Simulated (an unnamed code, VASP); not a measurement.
**OsPd3 in VASP and in the unnamed code**

```
CELL_PARAMETERS angstrom
3.87629 0.00000 0.00000
0.00000 3.87629 0.00000
0.00000 0.00000 3.87629
ATOMIC_POSITIONS crystal
Pd 0.00000 0.50000 0.50000
Pd 0.50000 0.00000 0.50000
Pd 0.50000 0.50000 0.00000
Os 0.00000 0.00000 0.00000
```

Alike in both runs: functional r2SCAN; k mesh 12 × 12 × 12; occupations gaussian, width 0.1 eV; no spin polarisation.

The unnamed code relaxed the structure, and its values are those at the end. VASP's run is a single point on that final structure, the one shown.

|  | VASP | unnamed code |
| --- | --- | --- |
| version | VASP 6.6.1 | unnamed code |
| potentials or method | VASP PAW PBE potentials, release 64 (Pd, Os) | scalar-relativistic, plane waves, PAW |
| plane-wave cutoff (eV) | 520 | 500 |
| valence electrons in the cell | 38 | 70 |

```csv
,VASP,unnamed code,unnamed code less VASP
gap on the k mesh at the Fermi level (eV),none,none,-
pressure (GPa),0.7,0.0,-0.76
```

VASP's potentials were made for PBE, not for r2SCAN. A gap of «none» marks a metal or a gap that the smearing closes. With one functional, cell and mesh, what is left measures potentials, basis and numerics. VASP's potentials hold 38 valence electrons a cell and the unnamed code's 70, so a difference there can come from the potentials and not from the codes.

Neither program's run includes spin-orbit coupling.

Time and hardware:

- unnamed code: 73 s of wall time on 1 thread of an AMD EPYC 7B13 (Zen 3), started by `dft run input.yaml --threads 1 --pin off --max-ram 2560MiB --backend cpu --events-out ev --progress --plain --runs-dir out`.

Each run was timed once on a shared host, so it is rough. The unnamed code's time covers its whole relaxation, of 4 steps. The unnamed code was a development build. These times show the scale of the cost.
